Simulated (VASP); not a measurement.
Write the native input for VASP 6.6.1 that does the following.

| Quantity | Value |
| --- | --- |
| Task | single point |
| Functional | PBEsol |
| Potentials or basis | VASP PAW PBE potentials, release 64 (Pt, S) |
| Cutoff | 520 eV |
| k mesh | 3 × 3 × 4 |
| Occupations | fermi-dirac, width 0.086 eV |
| Spin | no spin polarisation |
| Dipole correction | no |
| Further INCAR settings | ALGO = Normal; EDIFF = 1e-07; NBANDS = 56 |

The structure of PtS2 lies in POSCAR:

```
PtS2
1.0
    7.1052831617      0.0000000001      0.0000000000
   -3.5526415809      6.1533557190      0.0000000000
    0.0000000000      0.0000000000      5.1227110462
Pt S
4 8
Direct
    0.0036962719     -0.0062986770      0.0001557769
   -0.0125957194      0.4922798451      0.0090643410
    0.5068934473      0.0061800425     -0.0051224830
    0.4986729509      0.5065533576     -0.0105377796
    0.1901808944      0.3745067091      0.2586597191
    0.3527773399      0.1767380352      0.7625844918
    0.1705168673      0.8387301557      0.2359783695
    0.3064838915      0.6253929036      0.7396282878
    0.6623623091      0.3394791550      0.2681841680
    0.8376104472      0.1642770297      0.7926968676
    0.6663035144      0.8292840903      0.2202817980
    0.8340460260      0.6594130398      0.7611733250
```

One way to write it, as run:

INCAR

```
PREC = Accurate
ENCUT = 520
EDIFF = 1E-7
ISMEAR = -1
SIGMA = 0.086
LREAL = F
LASPH = T
NELM = 80
ALGO = Normal
ISIF = 2
LWAVE = F
LCHARG = F
GGA = PS
NBANDS = 56
```

KPOINTS

```
Automatic mesh
0
Gamma
  3 3 4
```

Potentials or basis: VASP PAW PBE potentials, release 64 (Pt, S).

Launch:

```bash
$ cat potpaw_PBE.64/Pt/POTCAR potpaw_PBE.64/S/POTCAR > POTCAR
$ mpirun -np 1 vasp_std > vasp.out
```

Results of the run:

| Quantity | Value |
| --- | --- |
| Pressure | -0.1 GPa |
| Largest force | 1.914 eV/Å |
| Band gap on the k mesh | 0.23 eV (least direct gap 0.35 eV) |

Caveat: the PAW data sets were made with another functional, which shifts forces and pressure a little; spin-orbit coupling is left out, which moves the levels of the heavy elements.

Wall time 3.6 min on 1 thread of Intel(R) Xeon(R) Platinum 8488C (Sapphire Rapids) (shared host), peak memory 0.43 GiB.
